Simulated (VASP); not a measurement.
# Rh (Fm-3m) in VASP: a series of runs

Runs on Rh. Level: PBE. Tasks: single point.

Everything below comes from runs of VASP 6.6.1. Logs are shortened: lines on timing, memory, paths and dates and some standing lists are left out, and cuts for length are marked.

**1. The cell of the first run**

The structure is cubic, space group Fm-3m (No. 225). The conventional cell has a = 3.868 Å, b = 3.868 Å, c = 3.868 Å, α = 90.00°, β = 90.00°, γ = 90.00°. Within 3.6 Å of Rh (site symmetry m-3m) lie 12 Rh at 2.74 Å.

**2. Single point, PBE (14.47 Å³/atom)**

INCAR

```
  PREC = Accurate
  ENCUT = 500
  EDIFF = 1E-6
  ISMEAR = 0
  SIGMA = 0.1
  LREAL = False
  LASPH = True
  NELM = 120
  ALGO = Normal
  ISIF = 2
  LWAVE = False
  LCHARG = True
  GGA = PE
  LELF = True
  LVHAR = True
  NBANDS = 14
  GGA_COMPAT = False
```

KPOINTS

```
regular mesh
0
Gamma
  18 18 18
```

POSCAR

```
Rh
1.0
    0.0000000000      1.9341179097      1.9341179097
    1.9341179097      0.0000000000      1.9341179097
    1.9341179097      1.9341179097      0.0000000000
Rh
1
Direct
    0.0000000000      0.0000000000      0.0000000000
```

Potentials or basis: VASP PAW PBE potentials, release 64 (Rh_pv).

The run is started by

```sh
> cat potpaw_PBE.64/Rh_pv/POTCAR > POTCAR
> mpirun -np 1 vasp_std > vasp.out
```

OUTCAR:

```text
PREC = Accurate
   ENCUT = 500
   EDIFF = 1E-6
   ISMEAR = 0
   LREAL = False
   LASPH = True
   NELM = 120
   ISIF = 2
   GGA = PE

 ion  position               nearest neighbor table
   1  0.000  0.000  0.000-

  LATTYP: Found a face centered cubic cell.
 ALAT       =     3.8682358194

  Lattice vectors:

 A1 = (   0.0000000000,   1.9341179097,   1.9341179097)
 A2 = (   1.9341179097,   0.0000000000,   1.9341179097)
 A3 = (   1.9341179097,   1.9341179097,   0.0000000000)

Analysis of symmetry for initial positions (statically):
=====================================================================
 Subroutine PRICEL returns:
 Original cell was already a primitive cell.

 Routine SETGRP: Setting up the symmetry group for a
 face centered cubic supercell.

 Subroutine GETGRP returns: Found 48 space group operations
 (whereof 48 operations were pure point group operations)
 out of a pool of 48 trial point group operations.

The static configuration has the point symmetry O_h .

Analysis of symmetry for dynamics (positions and initial velocities):
=====================================================================
 Subroutine PRICEL returns:
 Original cell was already a primitive cell.

 Routine SETGRP: Setting up the symmetry group for a
 face centered cubic supercell.

 Subroutine GETGRP returns: Found 48 space group operations
 (whereof 48 operations were pure point group operations)
 out of a pool of 48 trial point group operations.

The dynamic configuration has the point symmetry O_h .

 Subroutine INISYM returns: Found 48 space group operations
 (whereof 48 operations are pure point group operations),
 and found     1 'primitive' translations

----------------------------------------------------------------------------------------

                                     Primitive cell

  volume of cell :      14.4703

  direct lattice vectors                    reciprocal lattice vectors
     0.000000000  1.934117910  1.934117910    -0.258515780  0.258515780  0.258515780
     1.934117910  0.000000000  1.934117910     0.258515780 -0.258515780  0.258515780
     1.934117910  1.934117910  0.000000000     0.258515780  0.258515780 -0.258515780

  length of vectors
     2.735255779  2.735255779  2.735255779     0.447762465  0.447762465  0.447762465

  position of ions in fractional coordinates (direct lattice)
     0.000000000  0.000000000  0.000000000

  ion indices of the primitive-cell ions
   primitive index   ion index
                 1           1

----------------------------------------------------------------------------------------

 KPOINTS: regular mesh

Automatic generation of k-mesh.
 Grid dimensions read from file:
 generate k-points for:   18   18   18

 Generating k-lattice:

  Cartesian coordinates                     Fractional coordinates (reciprocal lattice)
    -0.014361988  0.014361988  0.014361988     0.055555556  0.000000000  0.000000000
     0.014361988 -0.014361988  0.014361988     0.000000000  0.055555556  0.000000000
     0.014361988  0.014361988 -0.014361988     0.000000000  0.000000000  0.055555556

  Length of vectors
     0.024875693  0.024875693  0.024875693

  Shift w.r.t. Gamma in fractional coordinates (k-lattice)
     0.000000000  0.000000000  0.000000000

 Subroutine IBZKPT returns following result:
 ===========================================

 Found    195 irreducible k-points:

 Following reciprocal coordinates:
            Coordinates               Weight
  0.000000  0.000000  0.000000      1.000000
  0.055556  0.000000  0.000000      8.000000
  0.111111  0.000000  0.000000      8.000000
  0.166667  0.000000  0.000000      8.000000
  0.222222  0.000000  0.000000      8.000000
  0.277778  0.000000  0.000000      8.000000
[... 16 lines left out ...]
 -0.277778  0.055556  0.000000     24.000000
 -0.222222  0.055556  0.000000     24.000000
 [... further k-points ...]
   k-points           NKPTS =    195   k-points in BZ     NKDIM =    195   number of bands    NBANDS=     14
   number of dos      NEDOS =    301   number of ions     NIONS =      1
   total plane-waves  NPLWV =   8000
   dimension x,y,z NGX =    20 NGY =   20 NGZ =   20
   dimension x,y,z NGXF=    40 NGYF=   40 NGZF=   40
   ions per type =               1
   NGX,Y,Z   is equivalent  to a cutoff of  12.16, 12.16, 12.16 a.u.
   NGXF,Y,Z  is equivalent  to a cutoff of  24.31, 24.31, 24.31 a.u.
 SYSTEM =  unknown system
   PREC   = accura    normal or accurate (medium, high low for compatibility)
   ISTART =      0    job   : 0-new  1-cont  2-samecut
   ICHARG =      2    charge: 1-file 2-atom 10-const
   ISPIN  =      1    spin polarized calculation?
   LNONCOLLINEAR =      F non collinear calculations
   LSORBIT =      F    spin-orbit coupling
   LASPH  =      T    aspherical Exc in radial PAW
   ENCUT  =  500.0 eV  36.75 Ry    6.06 a.u.   4.99  4.99  4.99*2*pi/ulx,y,z
   NELM   =    120;   NELMIN=  2; NELMDL= -5     # of ELM steps
   EDIFF  = 0.1E-05   stopping-criterion for ELM
   LREAL  =      F    real-space projection
   EDIFFG = 0.1E-04   stopping-criterion for IOM
   NSW    =      0    number of steps for IOM
   IBRION =     -1    ionic relax: 0-MD 1-quasi-New 2-CG
   NFREE  =      0    steps in history (QN), initial steepest desc. (CG)
   ISIF   =      2    stress and relaxation
   ISYM   =      2    0-nonsym 1-usesym 2-fastsym
   POTIM  = 0.5000    time-step for ionic-motion
   TEBEG  =    0.0;   TEEND  =   0.0 temperature during run
   PSTRESS=    0.0 pullay stress
   NELECT =      15.0000    total number of electrons
   NUPDOWN=      -1.0000    fix difference up-down
   EMIN   =  10.00;   EMAX   =-10.00  energy-range for DOS
   EFERMI =   0.00;   METHOD = LEGACY
   ISMEAR =     0;   SIGMA  =   0.10  broadening in eV -4-tet -1-fermi 0-gaus
   EFERMI_NEDOS =   21; number of points for ismear=-14 and -15
   IALGO  =     38    algorithm
   IMIX   =      4    mixing-type and parameters
     AMIX     =   0.40;   BMIX     =  1.00
     AMIX_MAG =   1.60;   BMIX_MAG =  1.00
  volume/ion in A,a.u.               =      14.47        97.65
  Fermi-wavevector in a.u.,A,eV,Ry     =   1.656834  3.130962 37.349334  2.745099
  Thomas-Fermi vector in A             =   2.744691
   LORBIT       =      0    0 simple, 1 ext, 2 COOP (PROOUT), +10 PAW based schemes
   GGA     = PE    functional components
   LHFCALC =     F    Hartree Fock is set to
   AEXX    =    0.0000 exact exchange contribution
   IVDW    =     0    specifies the selected vdW correction
   LEPSILON=     F    determine dielectric tensor
   LRPA    =     F    only Hartree local field effects (RPA)
 non-spin polarized calculation
 Gauss-broadening in eV      SIGMA  =   0.10
  energy-cutoff  :      500.00
  volume of cell :       14.47
 maximum number of plane-waves:       378
   NGX =  9   NGY =  9   NGZ =  9

 number of electron      14.9999994 magnetization

 Free energy of the ion-electron system (eV)
  ---------------------------------------------------
  ext. energy  EPLUGINS =         0.00000000
  ---------------------------------------------------
  free energy    TOTEN  =        -7.25228717 eV

  energy without entropy =       -7.24473458  energy(sigma->0) =       -7.24851088

 E-fermi :  10.9893     XC(G=0): -13.7048

 val. band max:       10.9859897927   @ k =   0.5000   0.2222   0.1111
 cond. band min:      10.9898080782   @ k =   0.5000   0.3889   0.0556
 fundamental gap:      0.0038182855
 Fermi energy:        10.9892804918

 k-point     1 :       0.0000    0.0000    0.0000
  band No.  band energies     occupation
      1     -35.3088      2.00000
      2     -35.3087      2.00000
      3     -35.3087      2.00000
      4       3.4034      2.00000
      5       8.1430      2.00000
      6       8.1430      2.00000
      7       8.1430      2.00000
      8      10.0648      2.00000
      9      10.0648      2.00000
     10      27.0080      0.00000
     11      31.6604      0.00000
     12      32.1806      0.00000
     13      32.1806      0.00000
     14      32.1806      0.00000

 k-point     2 :       0.0556    0.0000    0.0000
  band No.  band energies     occupation
      1     -35.3278      2.00000
      2     -35.3113      2.00000
      3     -35.3113      2.00000
      4       3.5221      2.00000
      5       8.0923      2.00000
      6       8.1884      2.00000
      7       8.1884      2.00000
      8      10.0401      2.00000
      9      10.0401      2.00000
     10      27.1711      0.00000
     11      31.4789      0.00000
     12      31.6643      0.00000
     13      32.3463      0.00000
     14      32.3463      0.00000

 k-point     3 :       0.1111    0.0000    0.0000
  band No.  band energies     occupation
      1     -35.3823      2.00000
      2     -35.3188      2.00000
      3     -35.3188      2.00000
      4       3.8639      2.00000
      5       7.9651      2.00000
      6       8.3071      2.00000
      7       8.3071      2.00000
      8       9.9872      2.00000
      9       9.9872      2.00000
     10      27.5980      0.00000
     11      30.0351      0.00000
     12      31.6610      0.00000
     13      32.8255      0.00000
     14      32.8255      0.00000
[... 324 lines left out ...]
 k-point    23 :      -0.2778    0.0556    0.0000
  band No.  band energies     occupation
      1     -35.7058      2.00000
      2     -35.3847      2.00000
      3     -35.3581      2.00000
      4       5.4658      2.00000
      5       8.2609      2.00000
      6       8.4608      2.00000
      7       8.4656      2.00000
      8      10.2390      2.00000
      9      10.9368      1.54235
     10      24.2464      0.00000
     11      28.0689      0.00000
     12      31.6595      0.00000
     13      32.9437      0.00000
     14      35.6301      0.00000

 k-point    24 :      -0.2222    0.0556    0.0000
  band No.  band energies     occupation
      1     -35.6036      2.00000
      2     -35.3694      2.00000
      3     -35.3429      2.00000
      4       5.1831      2.00000
      5       7.8192      2.00000
      6       8.5072      2.00000
      7       8.5564      2.00000
      8       9.8963      2.00000
      9      10.5206      2.00000
     10      26.0662      0.00000
     11      28.4963      0.00000
     12      31.6598      0.00000
     13      33.2826      0.00000
     14      35.1866      0.00000

 [... further k-points ...]
[... 5 lines left out ...]
  --------------------------------------------------------------------------------------
  -------------------------------------------------------------------------------------
  Total       -0.6344992     -0.6344992     -0.6344992     -0.0000000      0.0000000      0.0000000
  in kB      -70.2526720    -70.2526720    -70.2526720     -0.0000000      0.0000000      0.0000000
  external PRESSURE =     -70.2526720 kB  Pullay stress =       0.0000000 kB

 VOLUME and BASIS-vectors are now :
 -----------------------------------------------------------------------------
  energy-cutoff  :      500.00
  volume of cell :       14.47
      direct lattice vectors                 reciprocal lattice vectors
     0.000000000  1.934117910  1.934117910    -0.258515780  0.258515780  0.258515780
     1.934117910  0.000000000  1.934117910     0.258515780 -0.258515780  0.258515780
     1.934117910  1.934117910  0.000000000     0.258515780  0.258515780 -0.258515780

 POSITION                                       TOTAL-FORCE (eV/Angst)
 -----------------------------------------------------------------------------------
      0.00000      0.00000      0.00000        -0.000000      0.000000     -0.000000
 -----------------------------------------------------------------------------------
    total drift:                                0.000000      0.000000      0.000000

  FREE ENERGIE OF THE ION-ELECTRON SYSTEM (eV)
  ---------------------------------------------------
  free  energy   TOTEN  =        -7.2522871692 eV

  energy  without entropy=       -7.2447345829  energy(sigma->0) =       -7.24851088
```

Run time: 24 s. Hardware: 1 thread of Intel Xeon (Emerald Rapids), shared host; peak memory 0.15 GiB.

What came out:

* Free energy: -7.2523 eV
* Pressure: -7.0 GPa
* Band gap on the k mesh: zero (an odd number of electrons rules out a gap without spin polarisation)

Caveat: the cell stands under tension.

**3. Single point, PBE (15.31 Å³/atom)**

This run uses another cell than the first one, of 15.31 Å³/atom.

INCAR

```
ALGO = Normal ; EDIFF = 1E-6
ENCUT = 500 ; GGA = PE
GGA_COMPAT = False ; ISIF = 2
ISMEAR = 0 ; LASPH = True
LCHARG = False ; LREAL = False
LWAVE = False ; NBANDS = 14
NELM = 120 ; PREC = Accurate
SIGMA = 0.1
```

KPOINTS

```
k-points
0
Gamma
  18 18 18
```

POSCAR

```
Rh
1.0
    0.0000000000      1.9709670815      1.9709670815
    1.9709670815      0.0000000000      1.9709670815
    1.9709670815      1.9709670815      0.0000000000
Rh
1
Direct
    0.0000000000      0.0000000000      0.0000000000
```

Potentials or basis: VASP PAW PBE potentials, release 64 (Rh_pv).

The run is started by

```sh
> cat potpaw_PBE.64/Rh_pv/POTCAR > POTCAR
> mpirun -np 1 vasp_std > vasp.out
```

It took 24 s on 1 thread of Intel Xeon 8481C, shared host; peak memory 0.15 GiB.

It converged, with:

* Free energy: -7.1859 eV
* Pressure: -17.7 GPa
* Band gap on the k mesh: zero (an odd number of electrons rules out a gap without spin polarisation)

Levels at points of the mesh, in eV from the Fermi level:
| k point | band 4 | band 5 | band 6 | band 7 | band 8 | band 9 | band 10 | band 11 |
| --- | --- | --- | --- | --- | --- | --- | --- | --- |
| (0.00, 0.00, 0.00) | -7.18 | -2.60 | -2.60 | -2.60 | -0.85 | -0.85 | 16.02 | 20.84 |
| (0.50, 0.00, 0.00) | -5.27 | -2.66 | -2.66 | 0.46 | 0.46 | 0.87 | 7.60 | 15.48 |
| (0.50, 0.50, 0.00) | -5.36 | -5.04 | 0.43 | 0.81 | 0.81 | 3.16 | 10.97 | 12.70 |

Caveat: the cell stands under tension.
